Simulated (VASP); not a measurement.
Write the native input for VASP 6.6.1 that does the following.

```yaml
Task: single point
Functional: r2SCAN
Potentials_or_basis: VASP PAW PBE potentials, release 64 (Ga_d, N)
Cutoff: 520 eV
k_mesh: 10 × 10 × 3
Occupations: gaussian, width 0.05 eV
Spin: no spin polarisation
Dipole_correction: no
Further_INCAR_settings: ALGO = Normal; EDIFF = 1e-06; NBANDS = 46
```

Crystal: GaN.

```xyz
8
Lattice="-3.1831 0.0000 0.0000 -1.5915 -2.7566 0.0000 -3.1833 -1.8379 10.3672" Properties=species:S:1:pos:R:3 pbc="T T T"
Ga   -1.5915   -0.9189    1.6153
Ga   -1.5915   -0.9189    6.7989
Ga   -3.1831   -1.8378    9.3907
Ga   -3.1831   -1.8378    4.2071
N    -1.5915   -0.9189    8.7519
N    -1.5915   -0.9189    3.5683
N    -3.1831   -1.8378    0.9765
N    -3.1831   -1.8378    6.1601
```

This cell differs from its parent crystal: the part above a cut slid along it.

The input as run:

POSCAR

```
GaN
1.0
   -3.1830984305      0.0000000000      0.0000000000
   -1.5915492152     -2.7566441035      0.0000000000
   -3.1832575854     -1.8378546239     10.3671924820
Ga N
4 4
Direct
    0.2294581049      0.2294581049      0.1558050524
   -0.1038918951     -0.1038918951      0.6558050524
    0.0627664382      0.0627664382      0.9058050524
    0.3961164382      0.3961164382      0.4058050524
   -0.2294914382     -0.2294914382      0.8441949476
    0.1038585618      0.1038585618      0.3441949476
    0.6038668951      0.6038668951      0.0941949476
    0.2705168951      0.2705168951      0.5941949476
```

INCAR.step1

```
SYSTEM = GaN
ALGO = Normal
EDIFF = 1E-4
ENCUT = 520
GGA = PE
ISMEAR = 0
LASPH = .True.
LCHARG = .False.
LREAL = .False.
LWAVE = .True.
NBANDS = 46
NELM = 80
PREC = Accurate
SIGMA = 0.05
```

INCAR.step2

```
SYSTEM = GaN
ALGO = Normal
EDIFF = 1E-6
ENCUT = 520
ISIF = 2
ISMEAR = 0
ISTART = 1
LASPH = .True.
LCHARG = .False.
LMIXTAU = .True.
LREAL = .False.
LWAVE = .False.
METAGGA = R2SCAN
NBANDS = 46
NELM = 80
PREC = Accurate
SIGMA = 0.05
```

KPOINTS

```
k-points
0
Gamma
  10 10 3
  0 0 0
```

Potentials or basis: VASP PAW PBE potentials, release 64 (Ga_d, N).

Command:

```bash
$ cat potpaw_PBE.64/Ga_d/POTCAR potpaw_PBE.64/N/POTCAR > POTCAR
$ cp INCAR.step1 INCAR
$ mpirun -np 1 vasp_std > vasp.out
$ cp INCAR.step2 INCAR
$ mpirun -np 1 vasp_std > vasp.out
```

Results of the run:

```yaml
Pressure: 0.6 GPa
Largest_force: 0.841 eV/Å
Band_gap_on_the_k_mesh: 1.10 eV
```

Caveat: the cell differs from its parent crystal (the part above a cut slid along it); the stress differs along the axes, from -3 to 9 GPa; the PAW data sets were made with another functional, which shifts forces and pressure a little.

Wall time 19 min on 1 thread of Intel Xeon 8259CL, with other jobs on the host, peak memory 0.4 GiB.
